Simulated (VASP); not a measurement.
The system is Ga2SnSe.

```
Ga Sn Se
1.0
     3.77440    0.00000    0.00000
    -1.88720    3.26873    0.00000
     0.00000    0.00000    9.24608
Ga Sn Se
2 1 1
Direct
  0.00000 0.00000 0.27691
  0.00000 0.00000 0.72309
  0.00000 0.00000 0.00000
  0.00000 0.00000 0.50000
```

The cell was generated, and may not be a known phase.

* Program: VASP 6.6.1
* Task: relaxation of cell and atoms
* Functional: PBE
* Potentials or basis: VASP PAW PBE potentials, release 64 (Ga_d, Sn_d, Se)
* Cutoff: 500 eV
* k mesh: 4 × 4 × 2
* Occupations: gaussian, width 0.15 eV
* Spin: no spin polarisation

At the start: pressure 10.1 GPa; volume 28.52 Å³/atom.

Problem. Where does the relaxation end?

Solution. Over 19 steps the energy falls by 676.1 meV/atom and the volume is 22.90 Å³/atom (-19.7 %); space group P6/mmm (No. 191, to 0.1 Å) before and after.

The path:
```csv
step,energy change (eV),largest force (eV/Å),pressure (GPa),volume (Å³)
1,0.0000,3.7611,10.07,114.07
2,-0.7949,0.7115,-6.30,143.18
3,-1.1255,0.6905,-1.85,128.02
4,-1.3845,0.3554,-2.34,122.72
5,-2.1248,0.4549,-3.27,108.95
6,-1.8602,1.0554,13.31,81.94
7,-2.4377,0.7750,-1.96,100.67
8,-2.4961,0.7226,0.35,95.63
9,-2.5098,0.7518,1.56,93.61
10,-2.5287,0.3875,2.34,92.68
11,-2.5776,0.5341,1.64,93.14
12,-2.6118,0.3507,-0.36,96.38
13,-2.6129,0.3185,-0.71,97.04
14,-2.6292,0.2806,-0.63,96.39
15,-2.6634,0.1981,-0.30,94.48
16,-2.6733,0.0387,1.08,90.71
17,-2.6792,0.1399,0.31,92.44
18,-2.6900,0.1142,0.28,92.19
19,-2.7043,0.0346,0.25,91.59
```

Final structure:
```
CELL_PARAMETERS angstrom
3.00142 0.00000 0.00000
-1.50071 2.59930 0.00000
0.00000 0.00000 11.73986
ATOMIC_POSITIONS crystal
Ga 0.00000 0.00000 0.25938
Ga 0.00000 0.00000 0.74062
Sn 0.00000 0.00000 0.00000
Se 0.00000 0.00000 0.50000
```

Caveat: the k points lie up to 0.60 Å⁻¹ apart in the final cell, too coarse for converged energies and pressures of a metal; the volume moved by over 15 % at a fixed basis, so the end points are rough; the relaxation stopped at a loose force limit of 0.08 eV/Å, so its end isn't a converged minimum.

The PBE cell relaxation behind this (4 atoms in its input) took 7.3 min of wall time on one MPI rank of Intel Xeon (Emerald Rapids). Command: `mpirun -np 1 vasp_std > vasp.out`. The host was shared with other jobs.
